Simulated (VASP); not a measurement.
Input of a VASP 6.6.1 run:

File INCAR:

```
SYSTEM = Cu5SnO2
PREC = Accurate
ENCUT = 520
EDIFF = 1E-6
ISMEAR = 0
SIGMA = 0.1
LREAL = .FALSE.
LASPH = .TRUE.
NELM = 80
ALGO = Normal
ISIF = 2
LWAVE = .FALSE.
LCHARG = .FALSE.
GGA = PE
NBANDS = 50
```

The input KPOINTS:

```
Automatic mesh
0
G
  12 12 4
  0 0 0
```

File POSCAR:

```
Cu5SnO2
1.0
    3.1187593515      0.0000000000      0.0000000000
   -1.5593796757      2.7009248266      0.0000000000
    0.0000000000      0.0000000000     13.3871863950
Cu Sn O
5 1 2
Direct
    0.6666666667      0.3333333333      0.7529191236
    0.3333333333      0.6666666667      0.2470808764
    0.6666666667      0.3333333333      0.3727081113
    0.0000000000      0.0000000000      0.5000000000
    0.3333333333      0.6666666667      0.6272918887
    0.0000000000      0.0000000000      0.0000000000
    0.6666666667      0.3333333333      0.9139546021
    0.3333333333      0.6666666667      0.0860453979
```

Potentials or basis: VASP PAW PBE potentials, release 64 (Cu, Sn_d, O).

Run with:

```bash
$ cat potpaw_PBE.64/Cu/POTCAR potpaw_PBE.64/Sn_d/POTCAR potpaw_PBE.64/O/POTCAR > POTCAR
$ mpirun -np 1 vasp_std > vasp.out
```

Estimate the pressure.

0.4 GPa.

Estimate the largest force.

0.060 eV/Å.

Stress tensor (GPa, compression positive):
```
0.41 0.00 0.00
0.00 0.41 0.00
0.00 0.00 0.29
```

Time and hardware: the PBE single point behind this (8 atoms in its input) needed 14 min on one MPI rank of AMD EPYC 7R13. The host was shared, so the time is rough.
